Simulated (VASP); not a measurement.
# CdF in VASP: notebook, part 2 of 3

VASP 6.6.1.

**3. Single point, PBE (volume scaled by 1.02)**

The input, INCAR:

```
SYSTEM = CdF
  PREC = Accurate
  ENCUT = 520
  EDIFF = 1E-6
  ISMEAR = -1
  SIGMA = 0.05
  LREAL = .False.
  LASPH = .True.
  NELM = 80
  ALGO = Normal
  ISIF = 2
  LWAVE = .False.
  LCHARG = .True.
  GGA = PE
  LELF = .True.
  LVHAR = .True.
  NBANDS = 16
```

The input, KPOINTS:

```
Automatic mesh
0
Gamma
  9 9 9
  0 0 0
```

The input, POSCAR:

```
CdF
1.0
    0.0000000000      2.5479646507      2.5479646507
    2.5479646507      0.0000000000      2.5479646507
    2.5479646507      2.5479646507      0.0000000000
Cd F
1 1
Direct
    0.0000000000      0.0000000000      0.0000000000
    0.5000000000      0.5000000000      0.5000000000
```

Potentials or basis: VASP PAW PBE potentials, release 64 (Cd, F).

The run is started by

```console
$ cat potpaw_PBE.64/Cd/POTCAR potpaw_PBE.64/F/POTCAR > POTCAR
$ mpirun -np 1 vasp_std > vasp.out
```

OUTCAR:

```text
SYSTEM = CdF
   PREC = Accurate
   ENCUT = 520
   EDIFF = 1E-6
   ISMEAR = -1
   LREAL = .False.
   LASPH = .True.
   NELM = 80
   ISIF = 2
   GGA = PE

 ion  position               nearest neighbor table
   1  0.000  0.000  0.000-   2 2.55   2 2.55   2 2.55   2 2.55   2 2.55   2 2.55
   2  0.500  0.500  0.500-   1 2.55   1 2.55   1 2.55   1 2.55   1 2.55   1 2.55

  LATTYP: Found a face centered cubic cell.
 ALAT       =     5.0959293014

  Lattice vectors:

 A1 = (   0.0000000000,   2.5479646507,   2.5479646507)
 A2 = (   2.5479646507,   0.0000000000,   2.5479646507)
 A3 = (   2.5479646507,   2.5479646507,   0.0000000000)

Analysis of symmetry for initial positions (statically):
=====================================================================
 Subroutine PRICEL returns:
 Original cell was already a primitive cell.

 Routine SETGRP: Setting up the symmetry group for a
 face centered cubic supercell.

 Subroutine GETGRP returns: Found 48 space group operations
 (whereof 48 operations were pure point group operations)
 out of a pool of 48 trial point group operations.

The static configuration has the point symmetry O_h .

Analysis of symmetry for dynamics (positions and initial velocities):
=====================================================================
 Subroutine PRICEL returns:
 Original cell was already a primitive cell.

 Routine SETGRP: Setting up the symmetry group for a
 face centered cubic supercell.

 Subroutine GETGRP returns: Found 48 space group operations
 (whereof 48 operations were pure point group operations)
 out of a pool of 48 trial point group operations.

The dynamic configuration has the point symmetry O_h .

 Subroutine INISYM returns: Found 48 space group operations
 (whereof 48 operations are pure point group operations),
 and found     1 'primitive' translations

----------------------------------------------------------------------------------------

                                     Primitive cell

  volume of cell :      33.0834

  direct lattice vectors                    reciprocal lattice vectors
     0.000000000  2.547964651  2.547964651    -0.196235062  0.196235062  0.196235062
     2.547964651  0.000000000  2.547964651     0.196235062 -0.196235062  0.196235062
     2.547964651  2.547964651  0.000000000     0.196235062  0.196235062 -0.196235062

  length of vectors
     3.603366165  3.603366165  3.603366165     0.339889097  0.339889097  0.339889097

  position of ions in fractional coordinates (direct lattice)
     0.000000000  0.000000000  0.000000000
     0.500000000  0.500000000  0.500000000

  ion indices of the primitive-cell ions
   primitive index   ion index
                 1           1
                 2           2

----------------------------------------------------------------------------------------

 KPOINTS: Automatic mesh

Automatic generation of k-mesh.
 Grid dimensions read from file:
 generate k-points for:    9    9    9

 Generating k-lattice:

  Cartesian coordinates                     Fractional coordinates (reciprocal lattice)
    -0.021803896  0.021803896  0.021803896     0.111111111  0.000000000  0.000000000
     0.021803896 -0.021803896  0.021803896     0.000000000  0.111111111  0.000000000
     0.021803896  0.021803896 -0.021803896     0.000000000  0.000000000  0.111111111

  Length of vectors
     0.037765455  0.037765455  0.037765455

  Shift w.r.t. Gamma in fractional coordinates (k-lattice)
     0.000000000  0.000000000  0.000000000

 Subroutine IBZKPT returns following result:
 ===========================================

 Found     35 irreducible k-points:

 Following reciprocal coordinates:
            Coordinates               Weight
  0.000000  0.000000  0.000000      1.000000
  0.111111  0.000000  0.000000      8.000000
  0.222222  0.000000  0.000000      8.000000
  0.333333  0.000000  0.000000      8.000000
  0.444444  0.000000  0.000000      8.000000
  0.111111  0.111111  0.000000      6.000000
[... 16 lines left out ...]
 -0.333333  0.333333  0.000000     12.000000
  0.444444  0.444444  0.000000      6.000000
 [... further k-points ...]
   k-points           NKPTS =     35   k-points in BZ     NKDIM =     35   number of bands    NBANDS=     16
   number of dos      NEDOS =    301   number of ions     NIONS =      2
   total plane-waves  NPLWV =  21952
   dimension x,y,z NGX =    28 NGY =   28 NGZ =   28
   dimension x,y,z NGXF=    56 NGYF=   56 NGZF=   56
   ions per type =               1   1
   NGX,Y,Z   is equivalent  to a cutoff of  12.92, 12.92, 12.92 a.u.
   NGXF,Y,Z  is equivalent  to a cutoff of  25.84, 25.84, 25.84 a.u.
 SYSTEM =  CdF
   PREC   = accura    normal or accurate (medium, high low for compatibility)
   ISTART =      0    job   : 0-new  1-cont  2-samecut
   ICHARG =      2    charge: 1-file 2-atom 10-const
   ISPIN  =      1    spin polarized calculation?
   LNONCOLLINEAR =      F non collinear calculations
   LSORBIT =      F    spin-orbit coupling
   LASPH  =      T    aspherical Exc in radial PAW
   ENCUT  =  520.0 eV  38.22 Ry    6.18 a.u.   6.70  6.70  6.70*2*pi/ulx,y,z
   NELM   =     80;   NELMIN=  2; NELMDL= -5     # of ELM steps
   EDIFF  = 0.1E-05   stopping-criterion for ELM
   LREAL  =      F    real-space projection
   EDIFFG = 0.1E-04   stopping-criterion for IOM
   NSW    =      0    number of steps for IOM
   IBRION =     -1    ionic relax: 0-MD 1-quasi-New 2-CG
   NFREE  =      0    steps in history (QN), initial steepest desc. (CG)
   ISIF   =      2    stress and relaxation
   ISYM   =      2    0-nonsym 1-usesym 2-fastsym
   POTIM  = 0.5000    time-step for ionic-motion
   TEBEG  =    0.0;   TEEND  =   0.0 temperature during run
   PSTRESS=    0.0 pullay stress
   NELECT =      19.0000    total number of electrons
   NUPDOWN=      -1.0000    fix difference up-down
   EMIN   =  10.00;   EMAX   =-10.00  energy-range for DOS
   EFERMI =   0.00;   METHOD = LEGACY
   ISMEAR =    -1;   SIGMA  =   0.05  broadening in eV -4-tet -1-fermi 0-gaus
   EFERMI_NEDOS =   21; number of points for ismear=-14 and -15
   IALGO  =     38    algorithm
   IMIX   =      4    mixing-type and parameters
     AMIX     =   0.40;   BMIX     =  1.00
     AMIX_MAG =   1.60;   BMIX_MAG =  1.00
  volume/ion in A,a.u.               =      16.54       111.63
  Fermi-wavevector in a.u.,A,eV,Ry     =   1.360784  2.571510 25.194371  1.851734
  Thomas-Fermi vector in A             =   2.487417
   LORBIT       =      0    0 simple, 1 ext, 2 COOP (PROOUT), +10 PAW based schemes
   GGA     = PE    functional components
   LHFCALC =     F    Hartree Fock is set to
   AEXX    =    0.0000 exact exchange contribution
   IVDW    =     0    specifies the selected vdW correction
   LEPSILON=     F    determine dielectric tensor
   LRPA    =     F    only Hartree local field effects (RPA)
 non-spin polarized calculation
  energy-cutoff  :      520.00
  volume of cell :       33.08
 maximum number of plane-waves:       907
   NGX = 13   NGY = 13   NGZ = 13

 number of electron      18.9999997 magnetization

 Free energy of the ion-electron system (eV)
  ---------------------------------------------------
  ext. energy  EPLUGINS =         0.00000000
  ---------------------------------------------------
  free energy    TOTEN  =        -5.06828513 eV

  energy without entropy =       -5.06656871  energy(sigma->0) =       -5.06742692

 E-fermi :   2.7311     XC(G=0): -10.3440

 val. band max:        2.5932691062   @ k =   0.4444   0.4444   0.0000
 cond. band min:       2.7510163545   @ k =   0.4444   0.0000   0.0000
 fundamental gap:      0.1577472483
 Fermi energy:         2.7310628671

 k-point     1 :       0.0000    0.0000    0.0000
  band No.  band energies     occupation
      1     -21.8102      2.00000
      2      -6.4037      2.00000
      3      -6.4037      2.00000
      4      -6.4037      2.00000
      5      -6.2239      2.00000
      6      -6.2239      2.00000
[... 8 lines left out ...]
     15      15.4933      0.00000
     16      15.4933      0.00000

 k-point     2 :       0.1111    0.0000    0.0000
  band No.  band energies     occupation
      1     -21.7946      2.00000
      2      -6.4289      2.00000
      3      -6.3948      2.00000
      4      -6.3948      2.00000
      5      -6.2731      2.00000
      6      -6.2731      2.00000
[... 8 lines left out ...]
     15      16.2871      0.00000
     16      16.2871      0.00000
[... 387 lines left out ...]
      5      -6.1796      2.00000
      6      -6.1129      2.00000
[... 8 lines left out ...]
     15      19.1870      0.00000
     16      20.2678      0.00000

 k-point    24 :       0.4444    0.4444    0.0000
  band No.  band energies     occupation
      1     -21.6793      2.00000
      2      -6.6344      2.00000
      3      -6.2413      2.00000
      4      -6.0818      2.00000
      5      -6.0456      2.00000
      6      -6.0456      2.00000
[... 8 lines left out ...]
     15      17.6971      0.00000
     16      23.4408      0.00000

 [... further k-points ...]
[... 5 lines left out ...]
  --------------------------------------------------------------------------------------
  -------------------------------------------------------------------------------------
  Total        0.6458998      0.6458998      0.6458998     -0.0000000     -0.0000000      0.0000000
  in kB       31.2799135     31.2799135     31.2799135     -0.0000000     -0.0000000      0.0000000
  external PRESSURE =      31.2799135 kB  Pullay stress =       0.0000000 kB

 VOLUME and BASIS-vectors are now :
 -----------------------------------------------------------------------------
  energy-cutoff  :      520.00
  volume of cell :       33.08
      direct lattice vectors                 reciprocal lattice vectors
     0.000000000  2.547964651  2.547964651    -0.196235062  0.196235062  0.196235062
     2.547964651  0.000000000  2.547964651     0.196235062 -0.196235062  0.196235062
     2.547964651  2.547964651  0.000000000     0.196235062  0.196235062 -0.196235062

 POSITION                                       TOTAL-FORCE (eV/Angst)
 -----------------------------------------------------------------------------------
      0.00000      0.00000      0.00000        -0.000000     -0.000000     -0.000000
      2.54796      2.54796      2.54796         0.000000      0.000000      0.000000
 -----------------------------------------------------------------------------------
    total drift:                                0.000000      0.000000      0.000000

  FREE ENERGIE OF THE ION-ELECTRON SYSTEM (eV)
  ---------------------------------------------------
  free  energy   TOTEN  =        -5.0682851337 eV

  energy  without entropy=       -5.0665687060  energy(sigma->0) =       -5.06742692
```

OSZICAR:

```text
N       E                     dE             d eps       ncg     rms          rms(c)
DAV:   1     0.125346607401E+03    0.12535E+03   -0.10611E+04  1168   0.114E+03
DAV:   2    -0.238350744723E+01   -0.12773E+03   -0.12004E+03  1232   0.298E+02
DAV:   3    -0.615712459076E+01   -0.37736E+01   -0.37667E+01  1368   0.561E+01
DAV:   4    -0.616649518597E+01   -0.93706E-02   -0.93704E-02  1368   0.276E+00
DAV:   5    -0.616652794105E+01   -0.32755E-04   -0.32755E-04  1376   0.140E-01    0.627E+00
DAV:   6    -0.509003521543E+01    0.10765E+01   -0.27520E+00  1376   0.329E+01    0.381E+00
DAV:   7    -0.509075824619E+01   -0.72303E-03   -0.47012E-01  1152   0.633E+00    0.214E+00
DAV:   8    -0.507498023253E+01    0.15778E-01   -0.12326E-01  1184   0.318E+00    0.666E-01
DAV:   9    -0.506810950411E+01    0.68707E-02   -0.21123E-02  1192   0.145E+00    0.113E-01
DAV:  10    -0.506826946571E+01   -0.15996E-03   -0.15706E-03  1192   0.428E-01    0.720E-02
DAV:  11    -0.506831794818E+01   -0.48482E-04   -0.38811E-04  1248   0.186E-01    0.590E-02
DAV:  12    -0.506828511124E+01    0.32837E-04   -0.11516E-04  1160   0.110E-01    0.101E-02
DAV:  13    -0.506828513370E+01   -0.22457E-07   -0.87846E-06  1224   0.230E-02
   1 F= -.50682851E+01 E0= -.50674269E+01  d E =-.171643E-02
```

It took 14 s on 1 thread of Intel Xeon Platinum 8488C (Sapphire Rapids), shared host; peak memory 0.16 GiB.

What came out:

* Free energy: -5.0683 eV
* Pressure: 3.1 GPa

Levels at points of the mesh, in eV from the Fermi level:
```
           k point  band 6  band 7  band 8  band 9  band 10  band 11  band 12  band 13  band 14  band 15
(0.00, 0.00, 0.00)   -8.95   -5.78   -5.78   -5.78    -4.77    11.53    11.96    11.96    11.96    12.76
```

Caveat: an odd number of electrons without spin polarisation forces a metal; a magnetic or distorted state may lie lower.

**4. Single point, PBE (volume scaled by 1.04)**

The input, INCAR:

```
SYSTEM = CdF
PREC = Accurate
ENCUT = 520
EDIFF = 1E-7
ISMEAR = -1
SIGMA = 0.05
LREAL = .FALSE.
LASPH = .TRUE.
NELM = 60
ALGO = Normal
ISIF = 2
LWAVE = .FALSE.
LCHARG = .FALSE.
GGA = PE
NBANDS = 16
```

The input, KPOINTS:

```
regular mesh
0
G
  9 9 9
  0 0 0
```

The input, POSCAR:

```
CdF
1.0
    0.0000000000      2.5645103393      2.5645103393
    2.5645103393      0.0000000000      2.5645103393
    2.5645103393      2.5645103393      0.0000000000
Cd F
1 1
Direct
    0.0000000000      0.0000000000      0.0000000000
    0.5000000000      0.5000000000      0.5000000000
```

The run is started by

```console
$ cat potpaw_PBE.64/Cd/POTCAR potpaw_PBE.64/F/POTCAR > POTCAR
$ mpirun -np 1 vasp_std > vasp.out
```

It took 16 s on 1 thread of Intel Xeon Platinum 8488C (Sapphire Rapids), shared host; peak memory 0.16 GiB.

It converged, with:

- Free energy: -5.0790 eV
- Pressure: 1.8 GPa

Levels at points of the mesh, in eV from the Fermi level:
```tsv
k point	band 7	band 8	band 9	band 10	band 11	band 12	band 13	band 14
(0.00, 0.00, 0.00)	-5.66	-5.66	-5.66	-4.70	11.53	11.78	11.78	11.78
```

Caveat: an odd number of electrons without spin polarisation forces a metal; a magnetic or distorted state may lie lower.

(Part 2 of 3 ends here.)
